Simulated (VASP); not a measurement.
# Ga (I4/mmm) in VASP: further runs, part 2 of 2

VASP 6.6.1.

## (4) Elastic constants, LDA

File INCAR:

```
PREC = Accurate ; ENCUT = 500
EDIFF = 1E-8 ; ISMEAR = 1
SIGMA = 0.05 ; LREAL = F
LASPH = T ; NELM = 120
ALGO = Normal ; ISIF = 3
LWAVE = F ; LCHARG = F
GGA = CA ; NBANDS = 12
IBRION = 6 ; NFREE = 2
POTIM = 0.015 ; NSW = 1
GGA_COMPAT = F
```

File KPOINTS:

```
Automatic mesh
0
Gamma
  9 9 9
```

File POSCAR:

```
Ga
1.0
   -1.3843987200      1.3843987200      2.3112238350
    1.3843987200     -1.3843987200      2.3112238350
    1.3843987200      1.3843987200     -2.3112238350
Ga
1
Direct
    0.0000000000      0.0000000000      0.0000000000
```

Potentials or basis: VASP PAW LDA potentials, release 64 (Ga_d).

Command:

```bash
> cat potpaw_LDA.64/Ga_d/POTCAR > POTCAR
> mpirun -np 1 vasp_std > vasp.out
```

OUTCAR:

```text
PREC = Accurate
   ENCUT = 500
   EDIFF = 1E-8
   ISMEAR = 1
   LREAL = F
   LASPH = T
   NELM = 120
   ISIF = 3
   GGA = CA
   IBRION = 6
   NFREE = 2
   POTIM = 0.015
   NSW = 1

 ion  position               nearest neighbor table
   1  0.000  0.000  0.000-

  LATTYP: Found a body centered tetragonal cell.
 ALAT       =     2.7687974400
 C/A-ratio  =     1.6694784542

  Lattice vectors:

 A1 = (  -1.3843987200,   1.3843987200,   2.3112238350)
 A2 = (   1.3843987200,  -1.3843987200,   2.3112238350)
 A3 = (   1.3843987200,   1.3843987200,  -2.3112238350)

Analysis of symmetry for initial positions (statically):
=====================================================================
 Subroutine PRICEL returns:
 Original cell was already a primitive cell.

 Routine SETGRP: Setting up the symmetry group for a
 body centered tetragonal supercell.

 Subroutine GETGRP returns: Found 16 space group operations
 (whereof 16 operations were pure point group operations)
 out of a pool of 16 trial point group operations.

The static configuration has the point symmetry D_4h.

Analysis of symmetry for dynamics (positions and initial velocities):
=====================================================================
 Subroutine PRICEL returns:
 Original cell was already a primitive cell.

 Routine SETGRP: Setting up the symmetry group for a
 body centered tetragonal supercell.

[... 712 lines left out ...]
  --------------------------------------------------------------------------------------
  -------------------------------------------------------------------------------------
  Total       -0.1289272     -0.1289272     -0.3476637      0.0000000      0.0000000      0.0000000
  in kB      -11.6581836    -11.6581836    -31.4373202      0.0000000      0.0000000      0.0000000
  external PRESSURE =     -18.2512291 kB  Pullay stress =       0.0000000 kB
[... 16 lines left out ...]
  FREE ENERGIE OF THE ION-ELECTRON SYSTEM (eV)
  ---------------------------------------------------
  free  energy   TOTEN  =        -3.5515462662 eV

  energy  without entropy=       -3.5516781031  energy(sigma->0) =       -3.55159021

 INTERNAL STRAIN TENSORS FROM STRAINED CELLS
 ============================================

 INTERNAL STRAIN TENSOR FOR ION    1 for displacements in x,y,z  (eV/Angst):
          X           Y           Z          XY          YZ          ZX
  --------------------------------------------------------------------------------
  x     0.00000    -0.00000     0.00000    -0.00000     0.00000    -0.00000
  y    -0.00000     0.00000     0.00000     0.00000    -0.00000    -0.00000
  z     0.00000     0.00000     0.00000     0.00000    -0.00000    -0.00000

 INTERNAL STRAIN TENSORS FROM DISPLACED ATOMS
 ============================================

 INTERNAL STRAIN TENSOR FOR ION    1 for displacements in x,y,z  (eV/Angst):
          X           Y           Z          XY          YZ          ZX
  --------------------------------------------------------------------------------
  x     0.00000     0.00000     0.00000     0.00000     0.00000     0.00000
  y     0.00000     0.00000     0.00000     0.00000     0.00000     0.00000
  z     0.00000     0.00000     0.00000     0.00000     0.00000     0.00000

 Eigenvectors and eigenvalues of the dynamical matrix
 ----------------------------------------------------

   1 f  =    0.000000 THz     0.000000 2PiTHz    0.000000 cm-1     0.000000 meV
             X         Y         Z           dx          dy          dz
      0.000000  0.000000  0.000000     1.000000    0.000000    0.000000

   2 f  =    0.000000 THz     0.000000 2PiTHz    0.000000 cm-1     0.000000 meV
             X         Y         Z           dx          dy          dz
      0.000000  0.000000  0.000000     0.000000    1.000000    0.000000

   3 f  =    0.000000 THz     0.000000 2PiTHz    0.000000 cm-1     0.000000 meV
             X         Y         Z           dx          dy          dz
      0.000000  0.000000  0.000000     0.000000    0.000000    1.000000

--------------------------------------------------------------------------------------------------------

 ELASTIC MODULI CONTR FROM IONIC RELAXATION (kBar)
 Direction    XX          YY          ZZ          XY          YZ          ZX
 --------------------------------------------------------------------------------
 XX           0.0000      0.0000      0.0000      0.0000      0.0000      0.0000
 YY           0.0000      0.0000      0.0000      0.0000      0.0000      0.0000
 ZZ           0.0000      0.0000      0.0000      0.0000      0.0000      0.0000
 XY           0.0000      0.0000      0.0000      0.0000      0.0000      0.0000
 YZ           0.0000      0.0000      0.0000      0.0000      0.0000      0.0000
 ZX           0.0000      0.0000      0.0000      0.0000      0.0000      0.0000
 --------------------------------------------------------------------------------

 TOTAL ELASTIC MODULI (kBar)
 Direction    XX          YY          ZZ          XY          YZ          ZX
 --------------------------------------------------------------------------------
 XX        -632.0734   1269.4546    844.1188      0.0000      0.0000      0.0000
 YY        1269.4546   -632.0734    844.1188      0.0000     -0.0000      0.0000
 ZZ         844.1188    844.1188    508.6465      0.0000     -0.0000      0.0000
 XY           0.0000      0.0000      0.0000  -1033.7891      0.0000      0.0000
 YZ           0.0000     -0.0000     -0.0000      0.0000  -1636.9902      0.0000
 ZX           0.0000      0.0000      0.0000      0.0000      0.0000  -1636.9904
 --------------------------------------------------------------------------------
```

stdout:

```text
POSCAR found type information on POSCAR Ga
 POSCAR found :  1 types and       1 ions
 scaLAPACK will be used
 LDA part: xc-table for (Slater(with rela. corr.)+CA(PZ))
 , standard interpolation
 POSCAR, INCAR and KPOINTS ok, starting setup
 FFT: planning ... GRIDC
 FFT: planning ... GRID_SOFT
 FFT: planning ... GRID
 WAVECAR not read
 entering main loop
 Found     2 degrees of freedom:
 Adding 6 more for cell shape distortion
 Finite differences POTIM= 0.01500 DOF=   8
 bond charge predicted
 Finite differences progress:
 bond charge predicted
 Finite differences progress:
 bond charge predicted
 Finite differences progress:
 bond charge predicted
 Finite differences progress:
 bond charge predicted
 Finite differences progress:
 bond charge predicted
 Finite differences progress:
 bond charge predicted
 Finite differences progress:
 bond charge predicted
 Finite differences progress:
 bond charge predicted
 Finite differences progress:
 bond charge predicted
 Finite differences progress:
 bond charge predicted
 Finite differences progress:
 bond charge predicted
 Finite differences progress:
 bond charge predicted
 Finite differences progress:
 bond charge predicted
 Finite differences progress:
 bond charge predicted
 Finite differences progress:
 bond charge predicted
 Finite differences progress:
```

It took 2.6 min on 1 thread of AMD EPYC 9R45 (Zen 5), shared host; peak memory 0.16 GiB.

What came out:

| Quantity | Value |
| --- | --- |
| Voigt bulk modulus | 55 GPa |

Elastic tensor in Voigt notation (GPa, in the Cartesian axes of the cell as first typed):
```
 -64  126   82    0    0    0
 126  -64   82    0    0    0
  82   82   48    0    0    0
   0    0    0 -164    0    0
   0    0    0    0 -164    0
   0    0    0    0    0 -103
```

Clamped-ion elastic tensor (GPa):
```
 -64  126   82    0    0    0
 126  -64   82    0    0    0
  82   82   48    0    0    0
   0    0    0 -164    0    0
   0    0    0    0 -164    0
   0    0    0    0    0 -103
```

On the elastic constants: the pressures along x, y and z are −1.2, −1.2 and −3.2 GPa, from the first "in kB" line of OUTCAR. That line isn't among those quoted here. VASP's IBRION = 6 tables leave the pressure out of the nine constants of the upper-left block (C11, C12, …, C33). This is a convention, and it matters only for a stressed cell: the moduli and the test of stability need the slopes of stress against strain, which include it. So each of those nine had the mean of the pressures along its two axes added, and the others, such as C44, are unchanged. For a stress that isn't hydrostatic this is approximate, and the constants may still be off by about 2 GPa. That makes C11 −64 GPa in place of −63, and the Voigt bulk modulus 55 GPa in place of 57. The table in the OUTCAR excerpt is as VASP printed it.

Caveat: the cell is under stress, which shifts elastic constants; the elastic tensor has a negative eigenvalue, so either the cell is unstable as it stands or the mesh is too thin.
